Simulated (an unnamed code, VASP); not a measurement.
# Sb: VASP beside the unnamed code

POSCAR

```
Sb
1.0
    3.0802022053      0.0000000000      0.0000000000
    0.0000000000      4.2887605540      0.0000000000
   -0.0383890571      0.0000000000      4.3463061600
Sb
2
Direct
    0.0113890000      0.2500000000      0.2411660000
    0.9886110000      0.7500000000      0.7588340000
```

Contents of INCAR.step1:

```
PREC = Accurate ; ENCUT = 400
EDIFF = 1E-5 ; ISMEAR = -1
SIGMA = 0.05 ; LREAL = F
LASPH = T ; NELM = 120
ALGO = Normal ; ISIF = 2
LWAVE = T ; GGA = PE
NBANDS = 22 ; GGA_COMPAT = F
```

Contents of INCAR.step2:

```
PREC = Accurate ; ENCUT = 400
EDIFF = 1E-6 ; ISMEAR = -1
SIGMA = 0.05 ; LREAL = F
LASPH = T ; NELM = 120
ALGO = Normal ; ISIF = 2
LWAVE = F ; LCHARG = T
GGA = PE ; LHFCALC = T
HFSCREEN = 0.2079 ; PRECFOCK = Normal
LELF = T ; LVHAR = T
ISTART = 1 ; NBANDS = 22
GGA_COMPAT = F
```

The input KPOINTS:

```
regular mesh
0
Gamma
  6 4 4
```

Contents of input:

```
crystal:
  lattice:
    - [3.0802022053, 0.0, 0.0]
    - [0.0, 4.288760554, 0.0]
    - [-0.0383890571, 0.0, 4.34630616]
  atoms:
    - { symbol: Sb, position: [0.011389, 0.25, 0.241166] }
    - { symbol: Sb, position: [0.988611, 0.75, 0.758834] }
hamiltonian:
  xc: hse06
  pseudopotentials: { kind: paw }
kpoints:
  mp_grid: { grid: [6, 4, 4] }
scf:
  occupations: { method: fermi_dirac, width: 0.05 }
output:
  forces: true
  stress: true
  eigenvalues: true
```

Alike in both runs: task single point; functional HSE06; k mesh 6 × 4 × 4; occupations fermi-dirac, width 0.05 eV; no spin polarisation.

```csv
,VASP,unnamed code
version,VASP 6.6.1,unnamed code
potentials or method,"VASP PAW PBE potentials, release 64 (Sb_d_GW)",unnamed-code PAW
plane-wave cutoff (eV),400,420
valence electrons in the cell,30,30
```

```tsv
	VASP	unnamed code	unnamed code less VASP
gap on the k mesh at the Fermi level (eV)	none	none	-
rms of the force components (eV/Å)	0.029	0.029	-0.0004
```

Atom by atom the forces differ by 0.001 eV/Å (rms over components). A gap of «none» marks a metal or a gap that the smearing closes.

The k mesh is coarse, so the values compare programs but aren't converged. Spin-orbit coupling is off throughout.

Time and hardware:

- unnamed code: 15 s of wall time on 1 NVIDIA H100 GPU, with 2 threads of an AMD EPYC 7R13 (Zen 3).

Each time is that of a single run on a shared host, so it is rough. A time includes anything else that the run computed. The unnamed code was a development build. These times show the scale of the cost.
